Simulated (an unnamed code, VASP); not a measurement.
AlNi3: VASP beside the unnamed code

```
CELL_PARAMETERS angstrom
0.20535 2.87457 2.87457
2.87457 0.20535 2.87457
2.87457 2.87457 0.20535
ATOMIC_POSITIONS crystal
Al 0.50000 0.50000 0.50000
Ni 0.25000 0.25000 0.25000
Ni 0.00000 0.00000 0.00000
Ni 0.75000 0.75000 0.75000
```

Alike in both runs: task single point; functional PBEsol; k mesh 14 × 14 × 14; occupations gaussian, width 0.15 eV; no spin polarisation.

|  | VASP | unnamed code |
| --- | --- | --- |
| version | VASP 6.6.1 | unnamed code |
| potentials or method | VASP PAW PBE potentials, release 64 (Al, Ni) | scalar-relativistic, plane waves, PAW |
| plane-wave cutoff (eV) | 520 | 520 |
| valence electrons in the cell | 33 | 57 |

VASP gave:

```
gap on the k mesh at the Fermi level (eV)                     : none
pressure (GPa)                                                : 9.7
traceless stress, the component that is largest in VASP (GPa) : -9.90
rms of the force components (eV/Å)                            : 0.043
```

Which values does the unnamed code return?

gap on the k mesh at the Fermi level (eV): none; pressure (GPa): 9.7; traceless stress, the component that is largest in VASP (GPa): -9.98; rms of the force components (eV/Å): 0.048.

VASP's potentials were made for PBE, not for PBEsol, and the unnamed code warns of the same on its side. Atom by atom the forces differ by 0.005 eV/Å (rms over components). A gap of «none» marks a metal or a gap that the smearing closes. With one functional, cell and mesh, what is left measures potentials, basis and numerics. VASP's potentials hold 33 valence electrons a cell and the unnamed code's 57, so a difference there can come from the potentials and not from the codes.

How long it took:

|  | VASP | unnamed code |
| --- | --- | --- |
| wall time | not given | 6.1 s |
| run on | 1 core | 4 threads |
| processor | Intel Xeon 6975P-C (Granite Rapids) | AMD EPYC 7R43 (Zen 3) |
| launch command | `mpirun -np 1 vasp_std > vasp.out` | `dft run input.yaml --threads 4 --pin off --max-ram 8192MiB --backend cpu --events-out ev --progress --plain --runs-dir out` |

Each run was timed once on a host shared with other jobs, which can slow it. A time includes anything else that the run computed. The unnamed code was a development build.
